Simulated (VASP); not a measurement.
## Mn: single point with HSE06

The system is Mn.

```xyz
1
Lattice="0.0000 1.7203 1.7203 1.7203 0.0000 1.7203 1.7203 1.7203 0.0000" Properties=species:S:1:pos:R:3 pbc="T T T"
Mn    0.0000    0.0000    0.0000
```

This isn't the form of Mn at room conditions, which is a 58-atom cubic cell.

```
Program                            : VASP 6.6.1
Task                               : single point
Functional                         : HSE06
Potentials or basis                : VASP PAW PBE potentials, release 64 (Mn_sv)
Cutoff                             : 510 eV
k mesh                             : 6 × 6 × 6
Occupations                        : fermi-dirac, width 0.1 eV
Spin                               : no spin polarisation
Dipole correction                  : no
Grid for exact exchange (PRECFOCK) : Normal
Further INCAR settings             : ALGO = Normal; EDIFF = 1e-06; NBANDS = 14
Share of exact exchange            : 0.25
Screening parameter                : 0.2079 1/Å
```

```
Pressure               : -3.2 GPa
Band gap on the k mesh : zero (an odd number of electrons rules out a gap without spin polarisation)
```

Levels at points of the mesh, in eV from the Fermi level:
| k point | band 6 | band 7 | band 8 | band 9 | band 10 | band 11 |
| --- | --- | --- | --- | --- | --- | --- |
| (0.00, 0.00, 0.00) | -2.55 | -2.55 | -2.55 | 1.15 | 1.15 | 22.66 |
| (0.50, 0.00, 0.00) | -2.17 | -2.17 | -0.09 | 2.09 | 2.09 | 10.33 |
| (0.50, 0.50, 0.00) | -5.88 | 1.95 | 1.95 | 2.65 | 3.64 | 14.10 |

It took 11 min on 1 thread of Intel(R) Xeon(R) Platinum 8259CL CPU @ 2.50GHz (Skylake/Cascade Lake), with other jobs on the host, peak memory 0.22 GiB.

Caveat: the k points lie up to 0.53 Å⁻¹ apart, too coarse for converged energies and pressures of a metal; the PAW data sets were made with another functional, which shifts forces and pressure a little; the run has no spin polarisation. Spin polarisation is off, so any magnetic state and its effect on volume and gap are missing.
